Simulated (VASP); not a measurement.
Mn3Si: single point with LDA

The system is Mn3Si.

```
CELL_PARAMETERS angstrom
0.00000 2.86100 2.86100
2.86100 0.00000 2.86100
2.86100 2.86100 0.00000
ATOMIC_POSITIONS crystal
Mn 0.50000 0.50000 0.50000
Mn 0.25000 0.25000 0.25000
Mn 0.75000 0.75000 0.75000
Si 0.00000 0.00000 0.00000
```

```yaml
Program: VASP 6.6.1
Task: single point
Functional: LDA
Potentials_or_basis: VASP PAW LDA potentials, release 64 (Mn_pv, Si)
Cutoff: 520 eV
k_mesh: 10 × 10 × 10
Occupations: fermi-dirac, width 0.05 eV
Spin: collinear spin, ferrimagnetic start
Starting_moments: "[2.786, -0.788, -0.788, 0.0] μB"
Fixed_moment: 1.21 μB
Dipole_correction: no
Further_INCAR_settings: ALGO = Normal; EDIFF = 1e-06; NBANDS = 34
```

The pressure is -24.3 GPa, the net moment is 1.21 μB per cell and the site moments are Mn +2.27, -0.56 (each value once); Si +0.03 μB. The valence electrons inside the program's atomic spheres are Mn 11.82, 11.92 (each value once); Si 1.62.

Wall time 79 s on 1 thread of Intel(R) Xeon(R) 6975P-C (Granite Rapids) (shared host), peak memory 0.22 GiB.

Caveat: the cell stands under tension; the total moment is fixed, so each spin has its own Fermi level and the state may be an excited one.
